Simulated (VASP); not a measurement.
# H2CBr2 in VASP: notebook

H2CBr2 is run at these levels: PBE+D3(BJ); tasks: single point.

Everything below comes from runs of VASP 6.6.1. Logs are shortened: lines on timing, memory, paths and dates and some standing lists are left out, and cuts for length are marked.

**1. The cell of the first run**

The cell holds a molecule in a box, 5 atoms: a = 12.200 Å, b = 11.100 Å, c = 11.200 Å, α = 90.00°, β = 90.00°, γ = 90.00°.

**2. Single point, PBE+D3(BJ)**

INCAR

```
PREC     = Accurate       # precision mode
ENCUT    = 520            # plane-wave cutoff, eV
EDIFF    = 1E-6           # SCF threshold, eV
ISMEAR   = 0              # smearing method
SIGMA    = 0.01           # smearing width, eV
LREAL    = False          # projectors in reciprocal space
LASPH    = True           # aspherical terms in the spheres
NELM     = 120            # most SCF steps
ALGO     = Normal         # electronic algorithm
ISIF     = 2              # what is computed and relaxed
LWAVE    = False          # write WAVECAR
LCHARG   = False          # write CHGCAR
GGA      = PE             # functional
IVDW     = 12             # dispersion correction
NBANDS   = 18             # bands
GGA_COMPAT= False        
NELMDL   = -8
```

KPOINTS

```
Automatic mesh
0
Gamma
  1 1 1
```

POSCAR

```
H2CBr2
1.0
   12.2000000000      0.0000000000      0.0000000000
    0.0000000000     11.1000000000      0.0000000000
    0.0000000000      0.0000000000     11.2000000000
H C Br
2 1 2
Direct
    0.4980291657      0.4520176188      0.4207118066
    0.4968773907      0.4158354038      0.5792881934
    0.4984811416      0.4866572732      0.5118495175
    0.3674346379      0.5841645962      0.5318874551
    0.6325653621      0.5785922015      0.5347625435
```

Potentials or basis: VASP PAW PBE potentials, release 64 (H, C, Br).

The run is started by

```
cat potpaw_PBE.64/H/POTCAR potpaw_PBE.64/C/POTCAR potpaw_PBE.64/Br/POTCAR > POTCAR
mpirun -np 1 vasp_gam > vasp.out
```

OUTCAR:

```text
PREC = Accurate
   ENCUT = 520
   EDIFF = 1E-6
   ISMEAR = 0
   LREAL = False
   LASPH = True
   NELM = 120
   ISIF = 2
   GGA = PE
   IVDW = 12
   NELMDL = -8
 IVDW          = 12

 ion  position               nearest neighbor table
   1  0.498  0.452  0.421-   3 1.09
   2  0.497  0.416  0.579-   3 1.09
   3  0.498  0.487  0.512-   2 1.09   1 1.09   4 1.94   5 1.95
   4  0.367  0.584  0.532-   3 1.94
   5  0.633  0.579  0.535-   3 1.95

  LATTYP: Found a simple orthorhombic cell.
 ALAT       =    11.1000000000
 B/A-ratio  =     1.0090090090
 C/A-ratio  =     1.0990990991

  Lattice vectors:

 A1 = (   0.0000000000,  11.1000000000,   0.0000000000)
 A2 = (   0.0000000000,   0.0000000000,  11.2000000000)
 A3 = (  12.2000000000,   0.0000000000,   0.0000000000)

Analysis of symmetry for initial positions (statically):
=====================================================================
 Subroutine PRICEL returns:
 Original cell was already a primitive cell.

 Routine SETGRP: Setting up the symmetry group for a
 simple orthorhombic supercell.

 Subroutine GETGRP returns: Found  1 space group operations
 (whereof  1 operations were pure point group operations)
 out of a pool of  8 trial point group operations.

The static configuration has the point symmetry C_1 .

Analysis of symmetry for dynamics (positions and initial velocities):
=====================================================================
 Subroutine PRICEL returns:
 Original cell was already a primitive cell.

 Routine SETGRP: Setting up the symmetry group for a
 simple orthorhombic supercell.

 Subroutine GETGRP returns: Found  1 space group operations
 (whereof  1 operations were pure point group operations)
 out of a pool of  8 trial point group operations.

The dynamic configuration has the point symmetry C_1 .

 Subroutine INISYM returns: Found  1 space group operations
 (whereof  1 operations are pure point group operations),
 and found     1 'primitive' translations

----------------------------------------------------------------------------------------

                                     Primitive cell

  volume of cell :    1516.7040

  direct lattice vectors                    reciprocal lattice vectors
    12.200000000  0.000000000  0.000000000     0.081967213  0.000000000  0.000000000
     0.000000000 11.100000000  0.000000000     0.000000000  0.090090090  0.000000000
     0.000000000  0.000000000 11.200000000     0.000000000  0.000000000  0.089285714

  length of vectors
    12.200000000 11.100000000 11.200000000     0.081967213  0.090090090  0.089285714

  position of ions in fractional coordinates (direct lattice)
     0.498029166  0.452017619  0.420711807
     0.496877391  0.415835404  0.579288193
     0.498481142  0.486657273  0.511849517
     0.367434638  0.584164596  0.531887455
     0.632565362  0.578592202  0.534762544

  ion indices of the primitive-cell ions
   primitive index   ion index
                 1           1
                 2           2
                 3           3
                 4           4
                 5           5

----------------------------------------------------------------------------------------

 KPOINTS: Automatic mesh

Automatic generation of k-mesh.
 Grid dimensions read from file:
 generate k-points for:    1    1    1

 Generating k-lattice:

  Cartesian coordinates                     Fractional coordinates (reciprocal lattice)
     0.081967213  0.000000000  0.000000000     1.000000000  0.000000000  0.000000000
     0.000000000  0.090090090  0.000000000     0.000000000  1.000000000  0.000000000
     0.000000000  0.000000000  0.089285714     0.000000000  0.000000000  1.000000000

  Length of vectors
     0.081967213  0.090090090  0.089285714

  Shift w.r.t. Gamma in fractional coordinates (k-lattice)
     0.000000000  0.000000000  0.000000000

 Subroutine IBZKPT returns following result:
 ===========================================

 Found      1 irreducible k-points:

 Following reciprocal coordinates:
            Coordinates               Weight
  0.000000  0.000000  0.000000      1.000000
   k-points           NKPTS =      1   k-points in BZ     NKDIM =      1   number of bands    NBANDS=     18
   number of dos      NEDOS =    301   number of ions     NIONS =      5
   total plane-waves  NPLWV = 677376
   dimension x,y,z NGX =    96 NGY =   84 NGZ =   84
   dimension x,y,z NGXF=   192 NGYF=  168 NGZF=  168
   ions per type =               2   1   2
   NGX,Y,Z   is equivalent  to a cutoff of  13.08, 12.58, 12.47 a.u.
   NGXF,Y,Z  is equivalent  to a cutoff of  26.16, 25.16, 24.94 a.u.
 SYSTEM =  unknown system
   PREC   = accura    normal or accurate (medium, high low for compatibility)
   ISTART =      0    job   : 0-new  1-cont  2-samecut
   ICHARG =      2    charge: 1-file 2-atom 10-const
   ISPIN  =      1    spin polarized calculation?
   LNONCOLLINEAR =      F non collinear calculations
   LSORBIT =      F    spin-orbit coupling
   LASPH  =      T    aspherical Exc in radial PAW
   ENCUT  =  520.0 eV  38.22 Ry    6.18 a.u.  22.68 20.64 20.82*2*pi/ulx,y,z
   NELM   =    120;   NELMIN=  2; NELMDL= -8     # of ELM steps
   EDIFF  = 0.1E-05   stopping-criterion for ELM
   LREAL  =      F    real-space projection
   EDIFFG = 0.1E-04   stopping-criterion for IOM
   NSW    =      0    number of steps for IOM
   IBRION =     -1    ionic relax: 0-MD 1-quasi-New 2-CG
   NFREE  =      0    steps in history (QN), initial steepest desc. (CG)
   ISIF   =      2    stress and relaxation
   ISYM   =      2    0-nonsym 1-usesym 2-fastsym
   POTIM  = 0.5000    time-step for ionic-motion
   TEBEG  =    0.0;   TEEND  =   0.0 temperature during run
   PSTRESS=    0.0 pullay stress
   NELECT =      20.0000    total number of electrons
   NUPDOWN=      -1.0000    fix difference up-down
   EMIN   =  10.00;   EMAX   =-10.00  energy-range for DOS
   EFERMI =   0.00;   METHOD = LEGACY
   ISMEAR =     0;   SIGMA  =   0.01  broadening in eV -4-tet -1-fermi 0-gaus
   EFERMI_NEDOS =   21; number of points for ismear=-14 and -15
   IALGO  =     38    algorithm
   IMIX   =      4    mixing-type and parameters
     AMIX     =   0.40;   BMIX     =  1.00
     AMIX_MAG =   1.60;   BMIX_MAG =  1.00
  volume/ion in A,a.u.               =     303.34      2047.04
  Fermi-wavevector in a.u.,A,eV,Ry     =   0.386769  0.730887  2.035295  0.149590
  Thomas-Fermi vector in A             =   1.326110
   LORBIT       =      0    0 simple, 1 ext, 2 COOP (PROOUT), +10 PAW based schemes
   GGA     = PE    functional components
   LHFCALC =     F    Hartree Fock is set to
   AEXX    =    0.0000 exact exchange contribution
   IVDW    =    12    specifies the selected vdW correction
   LEPSILON=     F    determine dielectric tensor
   LRPA    =     F    only Hartree local field effects (RPA)
 non-spin polarized calculation
 Gauss-broadening in eV      SIGMA  =   0.01
  energy-cutoff  :      520.00
  volume of cell :     1516.70
 maximum number of plane-waves:     20425
 NGX is ok and might be reduce to    90

 number of electron      19.9999999 magnetization

 Free energy of the ion-electron system (eV)
  ---------------------------------------------------
  ext. energy  EPLUGINS =         0.00000000
  ---------------------------------------------------
  free energy    TOTEN  =       -19.54775017 eV

  energy without entropy =      -19.54775017  energy(sigma->0) =      -19.54775017

 E-fermi :  -6.4344     XC(G=0):  -0.9457

 val. band max:       -6.5466625490   @ k =   0.0000   0.0000   0.0000
 cond. band min:      -1.8643598153   @ k =   0.0000   0.0000   0.0000
 fundamental gap:      4.6823027337
 Fermi energy:        -6.4344156030

 k-point     1 :       0.0000    0.0000    0.0000
  band No.  band energies     occupation
      1     -21.2868      2.00000
      2     -19.7486      2.00000
      3     -16.2735      2.00000
      4     -11.5676      2.00000
      5     -10.4385      2.00000
      6     -10.0373      2.00000
[... 10 lines left out ...]
     17       0.8741      0.00000
     18       1.0323      0.00000

------------------------ aborting loop because EDIFF is reached ----------------------------------------

 Edisp (eV)   -0.11370

 E8    (eV) :    -0.0429

  FORCE on cell =-STRESS in cart. coord.  units (eV):
  Direction    XX          YY          ZZ          XY          YZ          ZX
  --------------------------------------------------------------------------------------
  -------------------------------------------------------------------------------------
  Total       0.08043    -0.16481    -0.08737    -0.03690    -0.02979    -0.05012
  in kB       0.08496    -0.17410    -0.09229    -0.03898    -0.03146    -0.05295
  external pressure =       -0.06 kB  Pullay stress =        0.00 kB

 VOLUME and BASIS-vectors are now :
 -----------------------------------------------------------------------------
  energy-cutoff  :      520.00
  volume of cell :     1516.70
      direct lattice vectors                 reciprocal lattice vectors
    12.200000000  0.000000000  0.000000000     0.081967213  0.000000000  0.000000000
     0.000000000 11.100000000  0.000000000     0.000000000  0.090090090  0.000000000
     0.000000000  0.000000000 11.200000000     0.000000000  0.000000000  0.089285714

 POSITION                                       TOTAL-FORCE (eV/Angst)
 -----------------------------------------------------------------------------------
      6.07596      5.01740      4.71197         0.037110      0.001146      0.025558
      6.06190      4.61577      6.48803        -0.009525     -0.003168     -0.018725
      6.08147      5.40190      5.73271        -0.000930      0.114254      0.027291
      4.48270      6.48423      5.95714        -0.049524     -0.045281     -0.001553
      7.71730      6.42237      5.98934         0.022869     -0.066952     -0.032570
 -----------------------------------------------------------------------------------
    total drift:                                0.000056     -0.000061     -0.000051

  FREE ENERGIE OF THE ION-ELECTRON SYSTEM (eV)
  ---------------------------------------------------
  free  energy   TOTEN  =       -19.6614479051 eV

  energy  without entropy=      -19.6614479051  energy(sigma->0) =      -19.66144791
```

Run time: 3.3 min. Hardware: 1 thread of Intel Xeon 8481C, shared host; peak memory 1.1 GiB.

What came out:

| Property | Result |
| --- | --- |
| Free energy | -19.6614 eV |
| Largest force | 0.117 eV/Å |
| Gap between the frontier levels | 4.68 eV |
| Dispersion energy per atom | -0.023 eV |

Forces on the atoms (eV/Å):
```
H    0.037  0.001  0.026
H   -0.010 -0.003 -0.019
C   -0.001  0.114  0.027
Br  -0.050 -0.045 -0.002
Br   0.023 -0.067 -0.033
```

**3. Single point, PBE+D3(BJ)**

INCAR

```
SYSTEM = H2CBr2
PREC = Accurate ; ENCUT = 520
EDIFF = 1E-6 ; ISMEAR = 0
SIGMA = 0.01 ; LREAL = .FALSE.
LASPH = .TRUE. ; NELM = 120
ALGO = Normal ; ISIF = 2
LWAVE = .FALSE. ; LCHARG = .FALSE.
GGA = PE ; IVDW = 12
NBANDS = 18 ; GGA_COMPAT = .FALSE.
NELMDL = -8
```

KPOINTS

```
regular mesh
0
G
  1 1 1
  0 0 0
```

POSCAR

```
H2CBr2
1.0
   12.2000000000      0.0000000000      0.0000000000
    0.0000000000     11.1000000000      0.0000000000
    0.0000000000      0.0000000000     11.2000000000
H C Br
2 1 2
Direct
    0.4985027399      0.4525570048      0.4211510617
    0.4966456561      0.4163377598      0.5791405864
    0.4984236978      0.4874386686      0.5120897959
    0.3665212294      0.5833208928      0.5318416753
    0.6332943749      0.5776127674      0.5342763968
```

Potentials or basis: VASP PAW PBE potentials, release 64 (H, C, Br).

The run is started by

```
cat potpaw_PBE.64/H/POTCAR potpaw_PBE.64/C/POTCAR potpaw_PBE.64/Br/POTCAR > POTCAR
mpirun -np 1 vasp_gam > vasp.out
```

Run time: 88 s. Hardware: 1 thread of Intel Xeon (Emerald Rapids), shared host; peak memory 1.1 GiB.

It converged, with:

```yaml
Free_energy: -19.6632 eV
Largest_force: 0.018 eV/Å
Gap_between_the_frontier_levels: 4.71 eV
Dispersion_energy_per_atom: -0.023 eV
```

Forces in eV/Å, atoms in the order of the input:
```
H    0.000 -0.006 -0.017
H    0.000 -0.013  0.013
C    0.000  0.001  0.000
Br  -0.015  0.009  0.002
Br   0.015  0.009  0.002
```

Levels at points of the mesh, in eV from the valence-band top:
| k point | band 6 | band 7 | band 8 | band 9 | band 10 | band 11 | band 12 | band 13 | band 14 | band 15 |
| --- | --- | --- | --- | --- | --- | --- | --- | --- | --- | --- |
| (0.00, 0.00, 0.00) | -3.48 | -0.51 | -0.35 | -0.02 | 0.00 | 4.71 | 5.81 | 6.12 | 7.23 | 7.30 |
